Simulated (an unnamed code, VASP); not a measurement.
NiO: VASP beside the unnamed code

```
Ni O
1.0
     0.00000    2.13612    2.13612
     2.13612    0.00000    2.13612
     2.13612    2.13612    0.00000
Ni O
1 1
Cartesian
  0.0000 0.0000 0.0000
  2.1361 2.1361 2.1361
```

Change from the starting cell: volume scaled by 1.06, ions relaxed.

Alike in both runs: functional PBE; k mesh 19 × 19 × 19; occupations fermi-dirac, width 0.05 eV; collinear spin.

The unnamed code relaxed the structure, and its values are those at the end. VASP's run is a single point on that final structure, the one shown.

```csv
,VASP,unnamed code
version,VASP 6.6.1,unnamed code
potentials or method,"VASP PAW PBE potentials, release 64 (Ni, O)","plane-wave PAW, scalar-relativistic"
plane-wave cutoff (eV),520,420
valence electrons in the cell,16,24
```

```csv
,VASP,unnamed code,unnamed code less VASP
pressure (GPa),-6.6,-6.2,+0.39
net moment per atom (μB),0.92,0.94,+0.014
size of the moment on the site where the two differ most (μB),0.29,0.31,+0.023
```

Site moments also hang on the region over which each program counts them. VASP's potentials hold 16 valence electrons a cell and the unnamed code's 24, so a difference there can come from the potentials and not from the codes. The unnamed code's warnings: stress scf threshold loose.

How long it took:

|  | VASP | unnamed code |
| --- | --- | --- |
| wall time | not given | 25 s |
| run on | 1 core | 1 thread |
| processor | Intel Xeon 6975P-C (Granite Rapids) | Intel Xeon Platinum 8259CL (Skylake/Cascade Lake) |
| launch command | `mpirun -np 1 vasp_std > vasp.out` | `dft run input.yaml --threads 1 --pin off --max-ram 3072MiB --backend cpu --events-out ev --progress --plain --runs-dir out` |

Each run was timed once on a host shared with other jobs, which can slow it. The unnamed code's time covers its whole relaxation. The unnamed code was a development build. These times show the scale of the cost.
